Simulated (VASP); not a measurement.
# Cr (Fm-3m) in VASP: single point with PBEsol

Aim: the single point of Cr with PBEsol.

Program: VASP 6.6.1. These are calculated values, not measurements. Logs are shortened: lines on timing, memory, paths and dates and some standing lists are left out, and cuts for length are marked.

## (1) The cell of the first run

The structure is cubic, space group Fm-3m (No. 225). Conventional cell: a = 3.675 Å, b = 3.675 Å, c = 3.675 Å, α = 90.00°, β = 90.00°, γ = 90.00°. Within 3.4 Å of Cr (site symmetry m-3m) lie 12 Cr at 2.60 Å.

## (2) Single point, PBEsol (Mo replaced by Cr, lengths x 0.942, strained)

INCAR

```
ALGO = Fast
EDIFF = 1E-6
ENCUT = 520
GGA = PS
ISIF = 2
ISMEAR = 0
LASPH = True
LCHARG = False
LREAL = False
LWAVE = False
NBANDS = 12
NELM = 100
PREC = Accurate
SIGMA = 0.1
```

KPOINTS

```
k-points
0
Gamma
  20 20 20
```

POSCAR

```
Cr
1.0
    0.0000000000      1.8372684951      1.8372684951
    1.8372684951      0.0000000000      1.8372684951
    1.8372684951      1.8372684951      0.0000000000
Cr
1
Direct
    0.0000000000      0.0000000000      0.0000000000
```

Potentials or basis: VASP PAW PBE potentials, release 64 (Cr_pv).

Run with:

```sh
> cat potpaw_PBE.64/Cr_pv/POTCAR > POTCAR
> mpirun -np 1 vasp_std > vasp.out
```

OUTCAR:

```text
EDIFF = 1E-6
   ENCUT = 520
   GGA = PS
   ISIF = 2
   ISMEAR = 0
   LASPH = True
   LREAL = False
   NELM = 100
   PREC = Accurate

 ion  position               nearest neighbor table
   1  0.000  0.000  0.000-

  LATTYP: Found a face centered cubic cell.
 ALAT       =     3.6745369902

  Lattice vectors:

 A1 = (   0.0000000000,   1.8372684951,   1.8372684951)
 A2 = (   1.8372684951,   0.0000000000,   1.8372684951)
 A3 = (   1.8372684951,   1.8372684951,   0.0000000000)

Analysis of symmetry for initial positions (statically):
[... 33 lines left out ...]
                                     Primitive cell

  volume of cell :      12.4036

  direct lattice vectors                    reciprocal lattice vectors
     0.000000000  1.837268495  1.837268495    -0.272143131  0.272143131  0.272143131
     1.837268495  0.000000000  1.837268495     0.272143131 -0.272143131  0.272143131
     1.837268495  1.837268495  0.000000000     0.272143131  0.272143131 -0.272143131

  length of vectors
     2.598290023  2.598290023  2.598290023     0.471365729  0.471365729  0.471365729

  position of ions in fractional coordinates (direct lattice)
     0.000000000  0.000000000  0.000000000

  ion indices of the primitive-cell ions
   primitive index   ion index
                 1           1

----------------------------------------------------------------------------------------

 KPOINTS: k-points

Automatic generation of k-mesh.
 Grid dimensions read from file:
 generate k-points for:   20   20   20

 Generating k-lattice:

  Cartesian coordinates                     Fractional coordinates (reciprocal lattice)
    -0.013607157  0.013607157  0.013607157     0.050000000  0.000000000  0.000000000
     0.013607157 -0.013607157  0.013607157     0.000000000  0.050000000  0.000000000
     0.013607157  0.013607157 -0.013607157     0.000000000  0.000000000  0.050000000

  Length of vectors
     0.023568286  0.023568286  0.023568286

  Shift w.r.t. Gamma in fractional coordinates (k-lattice)
     0.000000000  0.000000000  0.000000000

 Subroutine IBZKPT returns following result:
 ===========================================

 Found    256 irreducible k-points:

 Following reciprocal coordinates:
            Coordinates               Weight
  0.000000  0.000000  0.000000      1.000000
  0.050000  0.000000  0.000000      8.000000
  0.100000  0.000000  0.000000      8.000000
  0.150000  0.000000  0.000000      8.000000
  0.200000  0.000000  0.000000      8.000000
  0.250000  0.000000  0.000000      8.000000
[... 16 lines left out ...]
 -0.400000  0.050000  0.000000     24.000000
 -0.350000  0.050000  0.000000     24.000000
 [... further k-points ...]
   k-points           NKPTS =    256   k-points in BZ     NKDIM =    256   number of bands    NBANDS=     12
   number of dos      NEDOS =    301   number of ions     NIONS =      1
   total plane-waves  NPLWV =   8000
   dimension x,y,z NGX =    20 NGY =   20 NGZ =   20
   dimension x,y,z NGXF=    40 NGYF=   40 NGZF=   40
   ions per type =               1
   NGX,Y,Z   is equivalent  to a cutoff of  12.80, 12.80, 12.80 a.u.
   NGXF,Y,Z  is equivalent  to a cutoff of  25.59, 25.59, 25.59 a.u.
 SYSTEM =  unknown system
   PREC   = accura    normal or accurate (medium, high low for compatibility)
   ISTART =      0    job   : 0-new  1-cont  2-samecut
   ICHARG =      2    charge: 1-file 2-atom 10-const
   ISPIN  =      1    spin polarized calculation?
   LNONCOLLINEAR =      F non collinear calculations
   LSORBIT =      F    spin-orbit coupling
   LASPH  =      T    aspherical Exc in radial PAW
   ENCUT  =  520.0 eV  38.22 Ry    6.18 a.u.   4.83  4.83  4.83*2*pi/ulx,y,z
   NELM   =    100;   NELMIN=  2; NELMDL= -5     # of ELM steps
   EDIFF  = 0.1E-05   stopping-criterion for ELM
   LREAL  =      F    real-space projection
   EDIFFG = 0.1E-04   stopping-criterion for IOM
   NSW    =      0    number of steps for IOM
   IBRION =     -1    ionic relax: 0-MD 1-quasi-New 2-CG
   NFREE  =      0    steps in history (QN), initial steepest desc. (CG)
   ISIF   =      2    stress and relaxation
   ISYM   =      2    0-nonsym 1-usesym 2-fastsym
   POTIM  = 0.5000    time-step for ionic-motion
   TEBEG  =    0.0;   TEEND  =   0.0 temperature during run
   PSTRESS=    0.0 pullay stress
   NELECT =      12.0000    total number of electrons
   NUPDOWN=      -1.0000    fix difference up-down
   EMIN   =  10.00;   EMAX   =-10.00  energy-range for DOS
   EFERMI =   0.00;   METHOD = LEGACY
   ISMEAR =     0;   SIGMA  =   0.10  broadening in eV -4-tet -1-fermi 0-gaus
   EFERMI_NEDOS =   21; number of points for ismear=-14 and -15
   IALGO  =     68    algorithm
   IMIX   =      4    mixing-type and parameters
     AMIX     =   0.40;   BMIX     =  1.00
     AMIX_MAG =   1.60;   BMIX_MAG =  1.00
  volume/ion in A,a.u.               =      12.40        83.70
  Fermi-wavevector in a.u.,A,eV,Ry     =   1.619146  3.059742 35.669483  2.621633
  Thomas-Fermi vector in A             =   2.713294
   LORBIT       =      0    0 simple, 1 ext, 2 COOP (PROOUT), +10 PAW based schemes
   GGA     = PS    functional components
   LHFCALC =     F    Hartree Fock is set to
   AEXX    =    0.0000 exact exchange contribution
   IVDW    =     0    specifies the selected vdW correction
   LEPSILON=     F    determine dielectric tensor
   LRPA    =     F    only Hartree local field effects (RPA)
 non-spin polarized calculation
 RMM-DIIS sequential band-by-band and
 Gauss-broadening in eV      SIGMA  =   0.10
  energy-cutoff  :      520.00
  volume of cell :       12.40
 maximum number of plane-waves:       343
   NGX =  9   NGY =  9   NGZ =  9

 number of electron      11.9999992 magnetization

 Free energy of the ion-electron system (eV)
  ---------------------------------------------------
  ext. energy  EPLUGINS =         0.00000000
  ---------------------------------------------------
  free energy    TOTEN  =        -9.77995826 eV

  energy without entropy =       -9.77009752  energy(sigma->0) =       -9.77502789

 E-fermi :   9.5937     XC(G=0): -13.4080

 val. band max:        9.5936013134   @ k =   0.4500   0.1500   0.0500
 cond. band min:       9.5965719691   @ k =   0.2000   0.1000   0.0000
 fundamental gap:      0.0029706557
 Fermi energy:         9.5937476860

 k-point     1 :       0.0000    0.0000    0.0000
  band No.  band energies     occupation
      1     -32.6931      2.00000
      2     -32.6931      2.00000
      3     -32.6931      2.00000
      4       2.2281      2.00000
      5       9.2106      2.00000
      6       9.2106      2.00000
      7       9.2106      2.00000
      8      10.8395      0.00000
      9      10.8395      0.00000
     10      17.0585      0.00000
     11      29.1358      0.00000
     12      34.4310      0.00000

 k-point     2 :       0.0500    0.0000    0.0000
  band No.  band energies     occupation
      1     -32.7119      2.00000
      2     -32.6955      2.00000
      3     -32.6955      2.00000
      4       2.3263      2.00000
      5       9.1646      2.00000
      6       9.2429      2.00000
      7       9.2429      2.00000
      8      10.8215      0.00000
      9      10.8215      0.00000
     10      17.0586      0.00000
     11      29.1616      0.00000
     12      33.5135      0.00000

 k-point     3 :       0.1000    0.0000    0.0000
  band No.  band energies     occupation
      1     -32.7662      2.00000
      2     -32.7024      2.00000
      3     -32.7024      2.00000
      4       2.6150      2.00000
      5       9.0378      2.00000
      6       9.3294      1.99981
      7       9.3294      1.99981
      8      10.7792      0.00000
      9      10.7792      0.00000
     10      17.0585      0.00000
     11      29.1152      0.00000
     12      31.8507      0.00000

 k-point     4 :       0.1500    0.0000    0.0000
  band No.  band energies     occupation
      1     -32.8500      2.00000
      2     -32.7131      2.00000
      3     -32.7131      2.00000
      4       3.0758      2.00000
      5       8.8615      2.00000
      6       9.4350      1.97521
      7       9.4350      1.97521
      8      10.7507      0.00000
      9      10.7507      0.00000
     10      17.0585      0.00000
     11      28.4412      0.00000
     12      30.6469      0.00000

 k-point     5 :       0.2000    0.0000    0.0000
  band No.  band energies     occupation
      1     -32.9548      2.00000
      2     -32.7266      2.00000
      3     -32.7266      2.00000
      4       3.6734      2.00000
      5       8.6856      2.00000
      6       9.5000      1.81488
      7       9.5000      1.81488
      8      10.7976      0.00000
      9      10.7976      0.00000
     10      17.0583      0.00000
     11      26.8563      0.00000
     12      30.1948      0.00000

 k-point     6 :       0.2500    0.0000    0.0000
  band No.  band energies     occupation
      1     -33.0696      2.00000
      2     -32.7415      2.00000
      3     -32.7415      2.00000
      4       4.3448      2.00000
      5       8.5801      2.00000
      6       9.4795      1.89399
      7       9.4795      1.89399
      8      10.9623      0.00000
      9      10.9623      0.00000
     10      17.0581      0.00000
     11      25.0097      0.00000
     12      29.8186      0.00000

 k-point     7 :       0.3000    0.0000    0.0000
  band No.  band energies     occupation
      1     -33.1832      2.00000
      2     -32.7564      2.00000
      3     -32.7564      2.00000
      4       4.9856      2.00000
      5       8.6413      2.00000
      6       9.3898      1.99607
      7       9.3898      1.99607
      8      11.2186      0.00000
      9      11.2186      0.00000
     10      17.0579      0.00000
     11      23.1733      0.00000
     12      29.3468      0.00000

 k-point     8 :       0.3500    0.0000    0.0000
  band No.  band energies     occupation
      1     -33.2847      2.00000
      2     -32.7698      2.00000
      3     -32.7698      2.00000
      4       5.4660      2.00000
      5       8.9645      2.00000
      6       9.2766      1.99999
      7       9.2766      1.99999
      8      11.5030      0.00000
      9      11.5030      0.00000
     10      17.0573      0.00000
     11      21.4517      0.00000
     12      28.8601      0.00000
[... 166 lines left out ...]
 k-point    20 :       0.4500    0.0500    0.0000
  band No.  band energies     occupation
      1     -33.3966      2.00000
      2     -32.7936      2.00000
      3     -32.7929      2.00000
      4       5.8792      2.00000
      5       9.0219      2.00000
      6       9.1870      2.00000
      7       9.7491      0.02804
      8      11.9519      0.00000
      9      12.0682      0.00000
     10      17.0552      0.00000
     11      19.1844      0.00000
     12      28.2110      0.00000

 k-point    21 :       0.5000    0.0500    0.0000
  band No.  band energies     occupation
      1     -33.4249      2.00000
      2     -32.8008      2.00000
      3     -32.7936      2.00000
      4       5.9250      2.00000
      5       8.9912      2.00000
      6       9.1409      2.00000
      7      10.0831      0.00000
      8      11.9939      0.00000
      9      12.2922      0.00000
     10      17.0531      0.00000
     11      18.5090      0.00000
     12      28.0582      0.00000

 k-point    22 :      -0.4500    0.0500    0.0000
  band No.  band energies     occupation
      1     -33.4190      2.00000
      2     -32.8033      2.00000
      3     -32.7895      2.00000
      4       5.9176      2.00000
      5       9.0085      2.00000
      6       9.1412      2.00000
      7      10.0170      0.00000
      8      11.9127      0.00000
      9      12.3068      0.00000
     10      17.0537      0.00000
     11      18.6525      0.00000
     12      28.0765      0.00000

 k-point    23 :      -0.4000    0.0500    0.0000
  band No.  band energies     occupation
      1     -33.3796      2.00000
      2     -32.8008      2.00000
      3     -32.7811      2.00000
      4       5.8473      2.00000
      5       9.0701      2.00000
      6       9.1889      2.00000
      7       9.5884      1.06033
      8      11.7187      0.00000
      9      12.1390      0.00000
     10      17.0559      0.00000
     11      19.5573      0.00000
     12      28.2612      0.00000

 k-point    24 :      -0.3500    0.0500    0.0000
  band No.  band energies     occupation
      1     -33.3102      2.00000
      2     -32.7935      2.00000
      3     -32.7691      2.00000
      4       5.6493      2.00000
      5       9.0084      2.00000
      6       9.2097      2.00000
      7       9.2781      1.99999
      8      11.4422      0.00000
      9      11.8812      0.00000
     10      17.0571      0.00000
     11      20.9547      0.00000
     12      28.5874      0.00000

 [... further k-points ...]

------------------------ aborting loop because EDIFF is reached ----------------------------------------

  FORCE on cell =-STRESS in cart. coord.  units (eV):
  Direction    XX          YY          ZZ          XY          YZ          ZX
  --------------------------------------------------------------------------------------
  -------------------------------------------------------------------------------------
  Total       -1.3876498     -1.3876498     -1.3876498      0.0000000     -0.0000000      0.0000000
  in kB     -179.2431502   -179.2431502   -179.2431502      0.0000000     -0.0000000      0.0000000
  external PRESSURE =    -179.2431502 kB  Pullay stress =       0.0000000 kB

 VOLUME and BASIS-vectors are now :
 -----------------------------------------------------------------------------
  energy-cutoff  :      520.00
  volume of cell :       12.40
      direct lattice vectors                 reciprocal lattice vectors
     0.000000000  1.837268495  1.837268495    -0.272143131  0.272143131  0.272143131
     1.837268495  0.000000000  1.837268495     0.272143131 -0.272143131  0.272143131
     1.837268495  1.837268495  0.000000000     0.272143131  0.272143131 -0.272143131

 POSITION                                       TOTAL-FORCE (eV/Angst)
 -----------------------------------------------------------------------------------
      0.00000      0.00000      0.00000         0.000000     -0.000000      0.000000
 -----------------------------------------------------------------------------------
    total drift:                                0.000000     -0.000000      0.000000

  FREE ENERGIE OF THE ION-ELECTRON SYSTEM (eV)
  ---------------------------------------------------
  free  energy   TOTEN  =        -9.7799582562 eV

  energy  without entropy=       -9.7700975165  energy(sigma->0) =       -9.77502789
```

Wall time 14 s (1 thread of Intel Xeon 6975P-C (Granite Rapids), shared host); peak memory 0.15 GiB.

Results:

```
Free energy            : -9.7800 eV
Pressure               : -17.9 GPa
Band gap on the k mesh : zero (band 6 reaches 11.94 eV, above the bottom of band 7 at 9.21 eV)
```

Levels at points of the mesh, in eV from the Fermi level:
```tsv
k point	band 3	band 4	band 5	band 6	band 7	band 8	band 9	band 10
(0.00, 0.00, 0.00)	-42.29	-7.37	-0.38	-0.38	-0.38	1.25	1.25	7.46
(0.50, 0.00, 0.00)	-42.38	-3.74	-0.51	-0.51	0.75	2.40	2.40	7.46
(0.50, 0.50, 0.00)	-42.55	-3.89	-3.07	2.35	2.70	2.70	3.50	7.46
```

Caveat: the cell differs from its parent crystal (Mo replaced by Cr, lengths x 0.942, strained); the PAW data sets were made with another functional, which shifts forces and pressure a little; the run has no spin polarisation.
